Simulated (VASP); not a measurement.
Input of a VASP 6.6.1 run:

The input INCAR:

```
SYSTEM = Gd
PREC = Accurate ; ENCUT = 600
EDIFF = 1E-6 ; ISMEAR = 0
SIGMA = 0.1 ; LREAL = .FALSE.
LASPH = .TRUE. ; NELM = 200
ALGO = Normal ; ISIF = 2
LWAVE = .FALSE. ; LCHARG = .FALSE.
ISPIN = 2 ; MAGMOM = 7 -7
LORBIT = 11 ; LMAXMIX = 6
GGA = PE ; NBANDS = 29
GGA_COMPAT = .FALSE.
```

KPOINTS

```
Automatic mesh
0
G
  6 6 4
  0 0 0
```

The input POSCAR:

```
Gd
1.0
    3.6360000000      0.0000000000      0.0000000000
   -1.8180000000      3.1488683680      0.0000000000
    0.0000000000      0.0000000000      5.7826000000
Gd
2
Direct
    0.3333333330      0.6666666670      0.2500000000
    0.6666666670      0.3333333330      0.7500000000
```

Potentials or basis: VASP PAW PBE potentials, release 64 (Gd).

Run with:

```sh
$ cat potpaw_PBE.64/Gd/POTCAR > POTCAR
$ mpirun -np 1 vasp_std > vasp.out
```

(1) Predict the pressure.

(2) Predict the site moments.

(3) Estimate the band gap on the k mesh.

## Answers

(1) 1.3 GPa.

(2) Gd +6.94, -6.94 μB.

(3) zero (filled and empty bands overlap).

Caveat: the antiferromagnetic order is the one typed at the start, and another may lie lower; spin-orbit coupling is left out, which moves the levels of the heavy elements; semilocal functionals describe open f shells poorly, which spoils levels, moments and volumes.

Timing: the PBE single point behind this (2 atoms in its input) took 5.3 min on one MPI rank of Intel Xeon 8481C. The host was shared with other jobs.
